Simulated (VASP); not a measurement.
# SiO2 in VASP: further runs

Aim: see how the results for SiO2 move with the level of theory and the settings. Levels: BLYP, PBEsol. Tasks: relaxation of cell and atoms, single point.

Program: VASP 6.6.1. These are calculated values, not measurements. Logs are shortened: lines on timing, memory, paths and dates and some standing lists are left out, and cuts for length are marked.

**1. The cell of the first run**

The structure is tetragonal, space group I4/mmm (No. 139). Conventional cell: a = 8.944 Å, b = 8.944 Å, c = 5.224 Å, α = 90.00°, β = 90.00°, γ = 90.00°. Within 2.1 Å of Si (site symmetry m2m) lie 4 O at 1.60 to 1.61 Å. O (site symmetry m2m) has 2 Si at 1.61 Å within 2.1 Å. O (site symmetry 2/m) has 2 Si at 1.60 Å within 2.1 Å.

**2. Relaxation of cell and atoms, BLYP**

INCAR

```
AGGAC = 1.0 ; AGGAX = 1.0
ALDAC = 0.0 ; ALDAX = 1.0
ALGO = Normal ; EDIFF = 1E-7
EDIFFG = -0.01 ; ENCUT = 600
GGA = B5 ; IBRION = 2
ISIF = 3 ; ISMEAR = -1
LASPH = True ; LCHARG = False
LREAL = False ; LWAVE = False
NELM = 80 ; NSW = 60
PREC = Accurate ; SIGMA = 0.05
```

KPOINTS

```
k-points
0
Gamma
  6 6 6
```

POSCAR

```
SiO2
1.0
   -4.4720405200      4.4720405200      2.6117703500
    4.4720405200     -4.4720405200      2.6117703500
    4.4720405200      4.4720405200     -2.6117703500
Si O
4 8
Direct
    0.8231114200      0.8231114200      0.6462228400
    0.1768885800      0.8231114200      0.0000000000
    0.8231114200      0.1768885800      0.0000000000
    0.1768885800      0.1768885800      0.3537771600
    0.0000000000      0.7914513400      0.7914513400
    0.2085486600      0.0000000000      0.2085486600
    0.7914513400      0.0000000000      0.7914513400
    0.0000000000      0.2085486600      0.2085486600
    0.0000000000      0.0000000000      0.5000000000
    0.5000000000      0.0000000000      0.0000000000
    0.0000000000      0.5000000000      0.0000000000
    0.5000000000      0.5000000000      0.5000000000
```

Potentials or basis: VASP PAW PBE potentials, release 64 (Si, O).

Command:

```bash
$ cat potpaw_PBE.64/Si/POTCAR potpaw_PBE.64/O/POTCAR > POTCAR
$ mpirun -np 1 vasp_std > vasp.out
```

OUTCAR:

```text
EDIFF = 1E-7
   EDIFFG = -0.01
   ENCUT = 600
   GGA = B5
   IBRION = 2
   ISIF = 3
   ISMEAR = -1
   LASPH = True
   LREAL = False
   NELM = 80
   NSW = 60
   PREC = Accurate

 ion  position               nearest neighbor table
   1  0.823  0.823  0.646-   9 1.60  12 1.60   5 1.61   7 1.61
   2  0.177  0.823  0.000-  10 1.60  11 1.60   5 1.61   6 1.61
   3  0.823  0.177  0.000-  11 1.60  10 1.60   7 1.61   8 1.61
   4  0.177  0.177  0.354-  12 1.60   9 1.60   6 1.61   8 1.61
   5  0.000  0.791  0.791-   1 1.61   2 1.61
   6  0.209  0.000  0.209-   2 1.61   4 1.61
   7  0.791  0.000  0.791-   1 1.61   3 1.61
   8  0.000  0.209  0.209-   3 1.61   4 1.61
   9  0.000  0.000  0.500-   1 1.60   4 1.60
  10  0.500  0.000  0.000-   2 1.60   3 1.60
  11  0.000  0.500  0.000-   3 1.60   2 1.60
  12  0.500  0.500  0.500-   4 1.60   1 1.60

  LATTYP: Found a body centered tetragonal cell.
 ALAT       =     8.9440810400
 C/A-ratio  =     0.5840220674

  Lattice vectors:

 A1 = (  -4.4720405200,   4.4720405200,   2.6117703500)
 A2 = (   4.4720405200,  -4.4720405200,   2.6117703500)
 A3 = (   4.4720405200,   4.4720405200,  -2.6117703500)

Analysis of symmetry for initial positions (statically):
=====================================================================
 Subroutine PRICEL returns:
 Original cell was already a primitive cell.

 Routine SETGRP: Setting up the symmetry group for a
 body centered tetragonal supercell.

 Subroutine GETGRP returns: Found 16 space group operations
 (whereof 16 operations were pure point group operations)
 out of a pool of 16 trial point group operations.

The static configuration has the point symmetry D_4h.

Analysis of symmetry for dynamics (positions and initial velocities):
=====================================================================
 Subroutine PRICEL returns:
 Original cell was already a primitive cell.

 Routine SETGRP: Setting up the symmetry group for a
 body centered tetragonal supercell.

 Subroutine GETGRP returns: Found 16 space group operations
 (whereof 16 operations were pure point group operations)
 out of a pool of 16 trial point group operations.

The dynamic configuration has the point symmetry D_4h.

 Subroutine INISYM returns: Found 16 space group operations
 (whereof 16 operations are pure point group operations),
 and found     1 'primitive' translations

----------------------------------------------------------------------------------------

                                     Primitive cell

  volume of cell :     208.9327

  direct lattice vectors                    reciprocal lattice vectors
    -4.472040520  4.472040520  2.611770350     0.000000000  0.111805785  0.191441028
     4.472040520 -4.472040520  2.611770350     0.111805785  0.000000000  0.191441028
     4.472040520  4.472040520 -2.611770350     0.111805785  0.111805785  0.000000000

  length of vectors
     6.842487646  6.842487646  6.842487646     0.221698445  0.221698445  0.158117257

  position of ions in fractional coordinates (direct lattice)
     0.823111420  0.823111420  0.646222840
     0.176888580  0.823111420  0.000000000
     0.823111420  0.176888580  0.000000000
     0.176888580  0.176888580  0.353777160
     0.000000000  0.791451340  0.791451340
     0.208548660  0.000000000  0.208548660
     0.791451340  0.000000000  0.791451340
     0.000000000  0.208548660  0.208548660
     0.000000000  0.000000000  0.500000000
     0.500000000  0.000000000  0.000000000
     0.000000000  0.500000000  0.000000000
     0.500000000  0.500000000  0.500000000

  ion indices of the primitive-cell ions
   primitive index   ion index
                 1           1
                 2           2
                 3           3
                 4           4
                 5           5
                 6           6
                 7           7
                 8           8
                 9           9
                10          10
                11          11
                12          12

----------------------------------------------------------------------------------------

 KPOINTS: k-points

Automatic generation of k-mesh.
 Grid dimensions read from file:
 generate k-points for:    6    6    6

 Generating k-lattice:

  Cartesian coordinates                     Fractional coordinates (reciprocal lattice)
     0.000000000  0.018634297  0.031906838     0.166666667  0.000000000  0.000000000
     0.018634297  0.000000000  0.031906838     0.000000000  0.166666667  0.000000000
     0.018634297  0.018634297  0.000000000     0.000000000  0.000000000  0.166666667

  Length of vectors
     0.036949741  0.036949741  0.026352876

  Shift w.r.t. Gamma in fractional coordinates (k-lattice)
     0.000000000  0.000000000  0.000000000

 Subroutine IBZKPT returns following result:
 ===========================================

 Found     30 irreducible k-points:

 Following reciprocal coordinates:
            Coordinates               Weight
  0.000000  0.000000  0.000000      1.000000
  0.166667  0.000000  0.000000      8.000000
  0.333333  0.000000 -0.000000      8.000000
  0.500000  0.000000 -0.000000      4.000000
  0.166667  0.166667 -0.000000      8.000000
  0.333333  0.166667  0.000000     16.000000
[... 16 lines left out ...]
 -0.333333 -0.333333  0.166667      8.000000
 -0.166667 -0.333333  0.166667      8.000000
 [... further k-points ...]
   k-points           NKPTS =     30   k-points in BZ     NKDIM =     30   number of bands    NBANDS=     39
   number of dos      NEDOS =    301   number of ions     NIONS =     12
   total plane-waves  NPLWV = 175616
   dimension x,y,z NGX =    56 NGY =   56 NGZ =   56
   dimension x,y,z NGXF=   112 NGYF=  112 NGZF=  112
   ions per type =               4   8
   NGX,Y,Z   is equivalent  to a cutoff of  13.61, 13.61, 13.61 a.u.
   NGXF,Y,Z  is equivalent  to a cutoff of  27.21, 27.21, 27.21 a.u.
 SYSTEM =  unknown system
   PREC   = accura    normal or accurate (medium, high low for compatibility)
   ISTART =      0    job   : 0-new  1-cont  2-samecut
   ICHARG =      2    charge: 1-file 2-atom 10-const
   ISPIN  =      1    spin polarized calculation?
   LNONCOLLINEAR =      F non collinear calculations
   LSORBIT =      F    spin-orbit coupling
   LASPH  =      T    aspherical Exc in radial PAW
   ENCUT  =  600.0 eV  44.10 Ry    6.64 a.u.  13.67 13.67 13.67*2*pi/ulx,y,z
   NELM   =     80;   NELMIN=  2; NELMDL= -5     # of ELM steps
   EDIFF  = 0.1E-06   stopping-criterion for ELM
   LREAL  =      F    real-space projection
   EDIFFG = -.1E-01   stopping-criterion for IOM
   NSW    =     60    number of steps for IOM
   IBRION =      2    ionic relax: 0-MD 1-quasi-New 2-CG
   NFREE  =      1    steps in history (QN), initial steepest desc. (CG)
   ISIF   =      3    stress and relaxation
   ISYM   =      2    0-nonsym 1-usesym 2-fastsym
   POTIM  = 0.5000    time-step for ionic-motion
   TEBEG  =    0.0;   TEEND  =   0.0 temperature during run
   PSTRESS=    0.0 pullay stress
   NELECT =      64.0000    total number of electrons
   NUPDOWN=      -1.0000    fix difference up-down
   EMIN   =  10.00;   EMAX   =-10.00  energy-range for DOS
   EFERMI =   0.00;   METHOD = LEGACY
   ISMEAR =    -1;   SIGMA  =   0.05  broadening in eV -4-tet -1-fermi 0-gaus
   EFERMI_NEDOS =   21; number of points for ismear=-14 and -15
   IALGO  =     38    algorithm
   IMIX   =      4    mixing-type and parameters
     AMIX     =   0.40;   BMIX     =  1.00
     AMIX_MAG =   1.60;   BMIX_MAG =  1.00
  volume/ion in A,a.u.               =      17.41       117.50
  Fermi-wavevector in a.u.,A,eV,Ry     =   1.103569  2.085442 16.570042  1.217864
  Thomas-Fermi vector in A             =   2.240029
   LORBIT       =      0    0 simple, 1 ext, 2 COOP (PROOUT), +10 PAW based schemes
   GGA     = B5    functional components
   LHFCALC =     F    Hartree Fock is set to
   AEXX    =    0.0000 exact exchange contribution
   IVDW    =     0    specifies the selected vdW correction
   LEPSILON=     F    determine dielectric tensor
   LRPA    =     F    only Hartree local field effects (RPA)
 conjugate gradient relaxation of ions
 non-spin polarized calculation
  energy-cutoff  :      600.00
  volume of cell :      208.93
 maximum number of plane-waves:      7006
 NGX is ok and might be reduce to    56
   NGX = 27   NGY = 27   NGZ = 27

--------------------------------------- Ionic step        1  -------------------------------------------

 number of electron      63.9999994 magnetization

 Free energy of the ion-electron system (eV)
  ---------------------------------------------------
  ext. energy  EPLUGINS =         0.00000000
  ---------------------------------------------------
  free energy    TOTEN  =       -91.29269687 eV

  energy without entropy =      -91.29269687  energy(sigma->0) =      -91.29269687

------------------------ aborting loop because EDIFF is reached ----------------------------------------

  FORCE on cell =-STRESS in cart. coord.  units (eV):
  Direction    XX          YY          ZZ          XY          YZ          ZX
  --------------------------------------------------------------------------------------
  -------------------------------------------------------------------------------------
  Total        6.5344197      6.5344197      6.7744796      0.0000000      0.0000000     -0.0000000
  in kB       50.1084729     50.1084729     51.9493461      0.0000000      0.0000000     -0.0000000
  external PRESSURE =      50.7220973 kB  Pullay stress =       0.0000000 kB
[... 31 lines left out ...]
  energy  without entropy=      -91.2926968743  energy(sigma->0) =      -91.29269687

--------------------------------------- Ionic step        2  -------------------------------------------

 number of electron      63.9999998 magnetization

 E-fermi :  -0.1387     XC(G=0):  -6.7970

 val. band max:       -1.2783620710   @ k =   0.0000   0.0000   0.0000
 cond. band min:       3.8268706026   @ k =   0.0000   0.0000   0.0000
 fundamental gap:      5.1052326736
 Fermi energy:        -0.1387174995

 k-point     1 :       0.0000    0.0000    0.0000
  band No.  band energies     occupation
      1     -20.2553      2.00000
      2     -19.4817      2.00000
      3     -18.9729      2.00000
      4     -18.9729      2.00000
      5     -18.4382      2.00000
      6     -18.4309      2.00000
[... 1272 lines left out ...]
  energy  without entropy=      -91.4081546608  energy(sigma->0) =      -91.40815466

--------------------------------------- Ionic step        8  -------------------------------------------

 number of electron      63.9999991 magnetization

 Free energy of the ion-electron system (eV)
  ---------------------------------------------------
  ext. energy  EPLUGINS =         0.00000000
  ---------------------------------------------------
  free energy    TOTEN  =       -91.40816466 eV

  energy without entropy =      -91.40816466  energy(sigma->0) =      -91.40816466

 E-fermi :   0.0854     XC(G=0):  -6.9424

 val. band max:       -1.0306984095   @ k =   0.5000   0.5000   0.5000
 cond. band min:       4.3231056443   @ k =   0.0000   0.0000   0.0000
 fundamental gap:      5.3538040538
 Fermi energy:         0.0853962570

 k-point     1 :       0.0000    0.0000    0.0000
  band No.  band energies     occupation
      1     -20.2322      2.00000
      2     -19.4049      2.00000
      3     -18.8858      2.00000
      4     -18.8858      2.00000
      5     -18.3161      2.00000
      6     -18.2919      2.00000
[... 1038 lines left out ...]
  FREE ENERGIE OF THE ION-ELECTRON SYSTEM (eV)
  ---------------------------------------------------
  free  energy   TOTEN  =       -91.4081646609 eV

  energy  without entropy=      -91.4081646608  energy(sigma->0) =      -91.40816466

 reached required accuracy - stopping structural energy minimisation
```

Run time: 21 min. Hardware: 1 thread of Intel Xeon 6975P-C (Granite Rapids), shared host; peak memory 0.58 GiB.

Results:

```yaml
Free_energy: -91.4082 eV
Relaxed_volume: 18.03 Å³/atom
Relaxed_cell: a = 6.920 Å, b = 6.920 Å, c = 6.920 Å, α = 98.40°, β = 98.40°, γ = 135.06°
Space_group_after_relaxing_to_0.1_Å: I4/mmm (No. 139)
Energy_gained_by_relaxing: 9.6 meV/atom
Ionic_steps: 8
Pressure_after_relaxing: 0.0 GPa
Band_gap_on_the_k_mesh: 5.35 eV
```

The path:
```csv
step,energy change (eV),largest force (eV/Å),pressure (GPa),volume (Å³)
1,0.0000,0.2286,5.07,208.93
2,0.0631,0.3045,-5.52,226.05
3,-0.1153,0.0244,-0.05,216.35
4,-0.1153,0.0196,0.05,216.20
5,-0.1154,0.0400,0.04,216.24
6,-0.1154,0.0313,0.04,216.23
7,-0.1155,0.0128,-0.03,216.36
8,-0.1155,0.0007,-0.01,216.32
```

Final structure:
```xyz
12
Lattice="-4.5218 4.5218 2.6450 4.5218 -4.5218 2.6450 4.5218 4.5218 -2.6450" Properties=species:S:1:pos:R:3 pbc="T T T"
Si    2.9212    2.9212    2.6450
Si    2.9212   -2.9212    2.6450
Si    1.6006    7.4430    0.0000
Si    1.6006    1.6006    0.0000
O     7.1538    0.0000    0.0000
O     0.0000    1.8897    0.0000
O     0.0000    7.1538    0.0000
O     1.8897    0.0000    0.0000
O     2.2609    2.2609   -1.3225
O    -2.2609    2.2609    1.3225
O     2.2609   -2.2609    1.3225
O     2.2609    2.2609    1.3225
```

Levels at points of the mesh, in eV from the valence-band top:
```csv
k point,band 30,band 31,band 32,band 33,band 34,band 35
"(0.00, 0.00, 0.00)",-0.64,-0.01,0.00,5.35,8.26,8.41
"(0.50, 0.00, 0.00)",-0.73,-0.55,-0.23,7.47,7.72,8.63
"(0.50, 0.50, 0.00)",-0.36,-0.36,-0.23,6.48,6.88,8.49
"(0.50, 0.50, 0.50)",-0.17,0.00,0.00,7.37,7.37,7.59
```

Caveat: the PAW data sets were made with another functional, which shifts forces and pressure a little.

**3. Single point, PBEsol (atoms moved at random)**

INCAR

```
SYSTEM = SiO2
GGA      = PS             ! functional
ISMEAR   = 0              ! smearing method
SIGMA    = 0.03           ! smearing width, eV
LWAVE    = .FALSE.        ! write WAVECAR
LCHARG   = .FALSE.        ! write CHGCAR
ISIF     = 2              ! what is computed and relaxed
ISYM     = 0            
PREC     = Accurate       ! precision mode
LASPH    = .TRUE.         ! aspherical terms in the spheres
LREAL    = .FALSE.        ! projectors in reciprocal space
ALGO     = Normal         ! electronic algorithm
EDIFF    = 1E-6           ! SCF threshold, eV
NELM     = 120            ! most SCF steps
GGA_COMPAT= .FALSE.      
ENCUT    = 800            ! plane-wave cutoff, eV
EFERMI   = MIDGAP       
NSIM     = 4
```

KPOINTS

```
k-points
0
Gamma
  1 1 1
```

POSCAR

```
SiO2
1.0
   -8.9440810400      8.9440810400      5.2235407000
    8.9440810400     -8.9440810400      5.2235407000
    4.4720405200      4.4720405200     -2.6117703500
Si O
16 32
Direct
    0.4093840000      0.4098550000      0.6520890000
    0.4107300000      0.9100790000      0.6420360000
    0.9086110000      0.4113940000      0.6476530000
    0.9113960000      0.9116540000      0.6487020000
    0.0897210000      0.4107710000     -0.0075290000
    0.0900150000      0.9115210000      0.0024990000
    0.5900840000      0.4127240000      0.0067080000
    0.5946180000      0.9141800000      0.0056100000
    0.4192780000      0.0964760000      0.0121930000
    0.4109730000      0.5874940000      0.0057790000
    0.9108250000      0.0866290000     -0.0045460000
    0.9099810000      0.5889080000     -0.0074420000
    0.0871530000      0.0876010000      0.3511140000
    0.0900700000      0.5866560000      0.3528940000
    0.5868160000      0.0872740000      0.3455880000
    0.5895310000      0.5895910000      0.3546140000
    0.0054950000      0.3987030000      0.8063780000
   -0.0011430000      0.8938600000      0.7913010000
    0.5066670000      0.3960310000      0.7958900000
    0.4983850000      0.8927710000      0.7950740000
    0.0991420000     -0.0048770000      0.2057300000
    0.1073940000      0.5010700000      0.2110280000
    0.6036190000     -0.0008060000      0.2056990000
    0.6021240000      0.4975060000      0.2038260000
    0.4023940000      0.0037780000      0.7960370000
    0.3977580000      0.4989150000      0.7923330000
    0.8956030000     -0.0000710000      0.7916450000
    0.8968180000      0.5049570000      0.7907100000
   -0.0041820000      0.1012600000      0.2132150000
    0.0064710000      0.6100430000      0.2204270000
    0.5037280000      0.1001330000      0.2197990000
    0.4956940000      0.5997310000      0.2043680000
    0.0001250000      0.0006170000      0.4952630000
   -0.0010040000      0.5022960000      0.5000530000
    0.5019990000      0.0039820000      0.4937470000
    0.5023430000      0.4993020000      0.5037530000
    0.2462590000     -0.0000360000      0.0054570000
    0.2462320000      0.4974940000     -0.0021250000
    0.7508890000      0.0007480000      0.0001940000
    0.7482370000      0.4979220000      0.0028360000
   -0.0089500000      0.2431470000     -0.0061790000
   -0.0022040000      0.7530250000      0.0035700000
    0.4957480000      0.2436820000     -0.0069070000
    0.5017060000      0.7526200000      0.0008150000
    0.2558300000      0.2544040000      0.4982800000
    0.2519880000      0.7521810000      0.5062600000
    0.7551510000      0.2580960000      0.5012940000
    0.7488470000      0.7463230000      0.4985520000
```

Potentials or basis: VASP PAW PBE potentials, release 64 (Si, O).

Command:

```bash
$ cat potpaw_PBE.64/Si/POTCAR potpaw_PBE.64/O/POTCAR > POTCAR
$ mpirun -np 8 vasp_std > vasp.out
```

Wall time 4 min (8 MPI ranks of Intel Xeon Platinum 8488C (Sapphire Rapids), shared host); peak memory 0.44 GiB.

Results (log left out):

* Free energy: -391.4875 eV
* Pressure: 3.5 GPa
* Largest force: 10.194 eV/Å
* Band gap on the k mesh: 5.31 eV

Forces in eV/Å, atoms in the order of the input:
```
Si   -2.270   2.016   2.311
Si    0.538   1.480   1.945
Si   -0.278   2.161   2.822
Si   -1.491  -0.154   0.621
Si    2.885   4.078  -3.100
Si    1.245  -2.122  -0.719
Si   -1.951  -0.156  -0.718
Si    0.247  -2.527  -0.825
Si   -2.785   0.931  -4.462
Si   -0.743  -2.697   1.084
Si    1.454   1.198  -0.489
Si    2.816   2.898  -0.212
Si   -0.238   0.769   1.338
Si    1.087   0.154   0.507
Si   -0.607   7.924   1.552
Si   -0.491   0.198  -1.937
O    -0.428  -7.808  -0.074
O     0.013  -0.289   0.114
O     0.158  -2.839  -0.342
O    -0.180  -0.466   0.412
O     1.077   0.095   0.257
O    -1.558   0.350  -0.040
O     0.416   0.662   0.353
O     2.647   0.491  -0.129
O     1.680   0.171  -0.110
O     3.114  -0.230  -0.132
O    -1.045  -0.300  -0.086
O    -1.448  -0.099  -0.034
O    -0.149  -1.395   0.360
O    -0.589  -3.532   0.025
O     1.657 -10.053   0.321
O     0.480   2.111   0.027
O     1.164   1.126  -1.849
O     0.342   0.956  -0.778
O     0.881   1.479  -2.063
O     0.039  -0.201   0.220
O    -1.987   2.404   4.175
O    -1.520   1.647   2.660
O    -0.675   0.654   0.887
O    -0.685   0.885   1.208
O     0.563  -0.424   1.877
O    -1.203   0.919  -2.018
O     1.990  -1.042   3.049
O    -1.048   1.356  -2.213
O    -1.206  -1.187  -2.702
O    -0.987  -0.706  -1.409
O    -1.718  -1.285  -3.269
O     0.787   0.399   1.586
```

Stress tensor (GPa, compression positive):
```
 3.44 -0.60  0.35
-0.60  3.61  0.60
 0.35  0.60  3.31
```

Levels at points of the mesh, in eV from the valence-band top:
```
           k point  band 125  band 126  band 127  band 128  band 129  band 130  band 131  band 132
(0.00, 0.00, 0.00)     -0.37     -0.20     -0.11      0.00      5.31      6.45      6.82      7.44
```

Caveat: the k points lie up to 0.99 Å⁻¹ apart; the cell differs from its parent crystal (atoms moved at random); the PAW data sets were made with another functional, which shifts forces and pressure a little. A k mesh can miss the band edges.
